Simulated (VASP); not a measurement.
# Li4SiC2 (I4/mmm) in VASP: relaxation of cell and atoms with PBE

Aim: the relaxation of cell and atoms of Li4SiC2 with PBE.

Program: VASP 6.6.1. These are calculated values, not measurements. Logs are shortened: lines on timing, memory, paths and dates and some standing lists are left out, and cuts for length are marked.

## (1) The cell of the first run

It takes space group I4/mmm (No. 139, tetragonal). Conventional cell: a = 5.722 Å, b = 5.722 Å, c = 4.994 Å, α = 90.00°, β = 90.00°, γ = 90.00°. Li (site symmetry m2m) has 2 Li at 1.83 Å and 2 C at 2.00 Å within 2.4 Å. Within 3.7 Å of Si (site symmetry 4/mmm) lie 16 Li at 2.81 to 3.26 Å and 8 C at 3.12 Å. Within 2.7 Å of C (site symmetry -4m2) lie 4 Li at 2.00 Å and 2 C at 2.50 Å.

The cell was generated, and may not be a known phase.

## (2) Relaxation of cell and atoms, PBE

INCAR

```
SYSTEM = Li4SiC2
ALGO = Normal
EDIFF = 1E-7
EDIFFG = -0.04
ENCUT = 1300
GGA = PE
GGA_COMPAT = .FALSE.
IBRION = 2
ISIF = 3
ISMEAR = 0
LASPH = .TRUE.
LCHARG = .FALSE.
LREAL = .FALSE.
LWAVE = .FALSE.
NELM = 120
NELMIN = 4
NSW = 90
PREC = Accurate
SIGMA = 0.1
```

KPOINTS

```
k-points
0
G
  4 4 4
  0 0 0
```

POSCAR

```
Li4SiC2
1.0
   -2.8607621600      2.8607621600      2.4970851800
    2.8607621600     -2.8607621600      2.4970851800
    2.8607621600      2.8607621600     -2.4970851800
Li Si C
4 1 2
Direct
    0.2738148700      0.5000000000      0.7738148700
    0.5000000000      0.2738148700      0.7738148700
    0.5000000000      0.7261851300      0.2261851300
    0.7261851300      0.5000000000      0.2261851300
    0.0000000000      0.0000000000      0.0000000000
    0.7500000000      0.2500000000      0.5000000000
    0.2500000000      0.7500000000      0.5000000000
```

Potentials or basis: VASP PAW PBE potentials, release 64 (Li_sv, Si, C_h).

Started as:

```
$ cat potpaw_PBE.64/Li_sv/POTCAR potpaw_PBE.64/Si/POTCAR potpaw_PBE.64/C_h/POTCAR > POTCAR
$ mpirun -np 1 vasp_std > vasp.out
```

OUTCAR:

```text
SYSTEM = Li4SiC2
   EDIFF = 1E-7
   EDIFFG = -0.04
   ENCUT = 1300
   GGA = PE
   IBRION = 2
   ISIF = 3
   ISMEAR = 0
   LASPH = .TRUE.
   LREAL = .FALSE.
   NELM = 120
   NELMIN = 4
   NSW = 90
   PREC = Accurate

 ion  position               nearest neighbor table
   1  0.274  0.500  0.774-   2 1.83   3 1.83   6 2.00   7 2.00   4 2.59   5 2.81   5 2.81
   2  0.500  0.274  0.774-   1 1.83   4 1.83   7 2.00   6 2.00   3 2.59   5 2.81   5 2.81
   3  0.500  0.726  0.226-   1 1.83   4 1.83   6 2.00   7 2.00   2 2.59   5 2.81   5 2.81
   4  0.726  0.500  0.226-   2 1.83   3 1.83   7 2.00   6 2.00   1 2.59   5 2.81   5 2.81
   5  0.000  0.000  0.000-   4 2.81   3 2.81   1 2.81   2 2.81   4 2.81   3 2.81   1 2.81   2 2.81

   6  0.750  0.250  0.500-   1 2.00   3 2.00   4 2.00   2 2.00
   7  0.250  0.750  0.500-   2 2.00   4 2.00   3 2.00   1 2.00

  LATTYP: Found a body centered tetragonal cell.
 ALAT       =     5.7215243200
 C/A-ratio  =     0.8728740945

  Lattice vectors:

 A1 = (  -2.8607621600,   2.8607621600,   2.4970851800)
 A2 = (   2.8607621600,  -2.8607621600,   2.4970851800)
 A3 = (   2.8607621600,   2.8607621600,  -2.4970851800)

Analysis of symmetry for initial positions (statically):
=====================================================================
 Subroutine PRICEL returns:
 Original cell was already a primitive cell.

 Routine SETGRP: Setting up the symmetry group for a
 body centered tetragonal supercell.

 Subroutine GETGRP returns: Found 16 space group operations
 (whereof 16 operations were pure point group operations)
 out of a pool of 16 trial point group operations.

The static configuration has the point symmetry D_4h.

Analysis of symmetry for dynamics (positions and initial velocities):
=====================================================================
 Subroutine PRICEL returns:
 Original cell was already a primitive cell.

 Routine SETGRP: Setting up the symmetry group for a
 body centered tetragonal supercell.

 Subroutine GETGRP returns: Found 16 space group operations
 (whereof 16 operations were pure point group operations)
 out of a pool of 16 trial point group operations.

The dynamic configuration has the point symmetry D_4h.

 Subroutine INISYM returns: Found 16 space group operations
 (whereof 16 operations are pure point group operations),
 and found     1 'primitive' translations

----------------------------------------------------------------------------------------

                                     Primitive cell

  volume of cell :      81.7442

[... 104 lines left out ...]
   IMIX   =      4    mixing-type and parameters
     AMIX     =   0.40;   BMIX     =  1.00
     AMIX_MAG =   1.60;   BMIX_MAG =  1.00
  volume/ion in A,a.u.               =      11.68        78.81
  Fermi-wavevector in a.u.,A,eV,Ry     =   1.088077  2.056167 16.108094  1.183912
  Thomas-Fermi vector in A             =   2.224251
   LORBIT       =      0    0 simple, 1 ext, 2 COOP (PROOUT), +10 PAW based schemes
   GGA     = PE    functional components
   LHFCALC =     F    Hartree Fock is set to
   AEXX    =    0.0000 exact exchange contribution
   IVDW    =     0    specifies the selected vdW correction
   LEPSILON=     F    determine dielectric tensor
   LRPA    =     F    only Hartree local field effects (RPA)
 conjugate gradient relaxation of ions
 non-spin polarized calculation
 Gauss-broadening in eV      SIGMA  =   0.10
  energy-cutoff  :     1300.00
  volume of cell :       81.74
 maximum number of plane-waves:      8742
   NGX = 27   NGY = 27   NGZ = 27

--------------------------------------- Ionic step        1  -------------------------------------------

 number of electron      24.0000001 magnetization

 Free energy of the ion-electron system (eV)
  ---------------------------------------------------
  ext. energy  EPLUGINS =         0.00000000
  ---------------------------------------------------
  free energy    TOTEN  =       -20.80810024 eV

  energy without entropy =      -20.79620110  energy(sigma->0) =      -20.80215067

------------------------ aborting loop because EDIFF is reached ----------------------------------------

  FORCE on cell =-STRESS in cart. coord.  units (eV):
  Direction    XX          YY          ZZ          XY          YZ          ZX
  --------------------------------------------------------------------------------------
  -------------------------------------------------------------------------------------
  Total        5.7840193      5.7840193     -9.7025944      0.0000000      0.0000000      0.0000000
  in kB      113.3661664    113.3661664   -190.1698249      0.0000000      0.0000000      0.0000000
  external PRESSURE =      12.1875027 kB  Pullay stress =       0.0000000 kB
[... 104 lines left out ...]
  FREE ENERGIE OF THE ION-ELECTRON SYSTEM (eV)
  ---------------------------------------------------
  free  energy   TOTEN  =       -22.3440132386 eV

  energy  without entropy=      -22.3275492508  energy(sigma->0) =      -22.33578124

 E-fermi :   2.7088     XC(G=0):  -7.7972

 val. band max:        2.6827107479   @ k =  -0.2500  -0.2500   0.2500
 cond. band min:       2.7585928403   @ k =   0.2500   0.0000   0.0000
 fundamental gap:      0.0758820923
 Fermi energy:         2.7088076842

 k-point     1 :       0.0000    0.0000    0.0000
  band No.  band energies     occupation
      1     -44.3080      2.00000
      2     -44.3043      2.00000
      3     -44.3043      2.00000
      4     -44.3008      2.00000
      5     -14.5462      2.00000
      6      -6.9929      2.00000
[... 224 lines left out ...]
      3     -44.3043      2.00000
      4     -44.3016      2.00000
      5     -14.5456      2.00000
      6      -6.9919      2.00000
[... 8 lines left out ...]
     15       4.7561      0.00000
     16       5.0392      0.00000

[... ionic steps 4 to 25 ...]

--------------------------------------- Ionic step       26  -------------------------------------------

 number of electron      24.0000000 magnetization

------------------------ aborting loop because EDIFF is reached ----------------------------------------
[... 77 lines left out ...]
--------------------------------------- Ionic step       28  -------------------------------------------

 number of electron      24.0000003 magnetization

 Free energy of the ion-electron system (eV)
  ---------------------------------------------------
  ext. energy  EPLUGINS =         0.00000000
  ---------------------------------------------------
  free energy    TOTEN  =       -30.62327703 eV

  energy without entropy =      -30.60744346  energy(sigma->0) =      -30.61536024

 E-fermi :   3.7864     XC(G=0):  -8.3682

 val. band max:        3.7595177435   @ k =  -0.2500  -0.2500   0.2500
 cond. band min:       3.8178877429   @ k =   0.2500   0.0000   0.0000
 fundamental gap:      0.0583699994
 Fermi energy:         3.7864238845

 k-point     1 :       0.0000    0.0000    0.0000
  band No.  band energies     occupation
      1     -43.2297      2.00000
      2     -43.2235      2.00000
      3     -43.2235      2.00000
      4     -43.2179      2.00000
      5     -14.8383      2.00000
      6      -7.1955      2.00000
[... 270 lines left out ...]
  FREE ENERGIE OF THE ION-ELECTRON SYSTEM (eV)
  ---------------------------------------------------
  free  energy   TOTEN  =       -30.6232770256 eV

  energy  without entropy=      -30.6074434610  energy(sigma->0) =      -30.61536024

 reached required accuracy - stopping structural energy minimisation
```

OSZICAR:

```text
N       E                     dE             d eps       ncg     rms          rms(c)
DAV:   1     0.181177753826E+03    0.18118E+03   -0.18743E+04   416   0.288E+03
DAV:   2     0.311555707208E+01   -0.17806E+03   -0.17590E+03   512   0.535E+02
DAV:   3    -0.213008645375E+02   -0.24416E+02   -0.24142E+02   816   0.107E+02
[... 402 lines left out ...]
DAV:   4    -0.306232788936E+02    0.33718E-04   -0.10707E-04   640   0.614E-02    0.183E-02
DAV:   5    -0.306232759841E+02    0.29094E-05   -0.23610E-05   616   0.273E-02    0.680E-03
DAV:   6    -0.306232765215E+02   -0.53738E-06   -0.19523E-06   640   0.104E-02    0.397E-03
DAV:   7    -0.306232769338E+02   -0.41229E-06   -0.82508E-08   424   0.279E-03    0.865E-04
DAV:   8    -0.306232770256E+02   -0.91822E-07   -0.57551E-08   344   0.171E-03
  28 F= -.30623277E+02 E0= -.30615360E+02  d E =-.991226E-03
```

CONTCAR:

```text
Li4SiC2
   1.00000000000000
    -4.3590053650498888    4.3590053650498888    1.3261971334620526
     4.3590053650498888   -4.3590053650498888    1.3261971334620526
     4.3590053650498888    4.3590053650498888   -1.3261971334620526
  Li              Si              C
     4     1     2
Direct
     0.2525917151716552    0.5000000000000000    0.7525917151716550
     0.5000000000000000    0.2525917151716551    0.7525917151716550
     0.5000000000000000    0.7474082848283451    0.2474082848283450
     0.7474082848283450    0.5000000000000000    0.2474082848283449
     0.0000000000000000    0.0000000000000000    0.0000000000000000
     0.7500000000000000    0.2500000000000000    0.5000000000000000
     0.2500000000000000    0.7500000000000000    0.5000000000000000

  0.00000000E+00  0.00000000E+00  0.00000000E+00
  0.00000000E+00  0.00000000E+00  0.00000000E+00
  0.00000000E+00  0.00000000E+00  0.00000000E+00
  0.00000000E+00  0.00000000E+00  0.00000000E+00
  0.00000000E+00  0.00000000E+00  0.00000000E+00
  0.00000000E+00  0.00000000E+00  0.00000000E+00
  0.00000000E+00  0.00000000E+00  0.00000000E+00
```

It took 49 min on 1 thread of AMD EPYC 7R13 (Zen 3), shared host; peak memory 0.47 GiB.

What came out:

- Free energy: -30.6233 eV
- Relaxed volume: 14.40 Å³/atom
- Relaxed cell: a = 6.306 Å, b = 6.306 Å, c = 6.306 Å, α = 92.54°, β = 92.54°, γ = 155.72°
- Space group after relaxing (to 0.1 Å): I4/mmm (No. 139)
- Pressure after relaxing: 0.0 GPa
- Largest force after relaxing: 0.031 eV/Å
- Band gap on the k mesh: zero (bands 12 and 13 overlap by 2.21 eV)

Forces in eV/Å, atoms in the order of the input:
```
Li   0.000 -0.031  0.000
Li  -0.031  0.000  0.000
Li   0.031  0.000  0.000
Li   0.000  0.031  0.000
Si   0.000  0.000  0.000
C    0.000  0.000  0.000
C    0.000  0.000  0.000
```

Final structure:
```cif
data_structure
_symmetry_space_group_name_H-M 'P 1'
_symmetry_Int_Tables_number 1
_cell_length_a 6.3056
_cell_length_b 6.3056
_cell_length_c 6.3056
_cell_angle_alpha 92.535
_cell_angle_beta 92.535
_cell_angle_gamma 155.718
_cell_volume 100.80
loop_
_atom_site_label
_atom_site_type_symbol
_atom_site_fract_x
_atom_site_fract_y
_atom_site_fract_z
_atom_site_occupancy
Li1 Li 0.25259 0.50000 0.75259 1
Li2 Li 0.50000 0.25259 0.75259 1
Li3 Li 0.50000 0.74741 0.24741 1
Li4 Li 0.74741 0.50000 0.24741 1
Si1 Si 0.00000 0.00000 0.00000 1
C1 C 0.75000 0.25000 0.50000 1
C2 C 0.25000 0.75000 0.50000 1
```

Caveat: the k points lie up to 0.62 Å⁻¹ apart in the final cell, too coarse for converged energies and pressures of a metal; the volume moved by over 15 % at a fixed basis, so the end points are rough.

The gap in the log of VASP goes by the Fermi energy; the results here count the filled bands.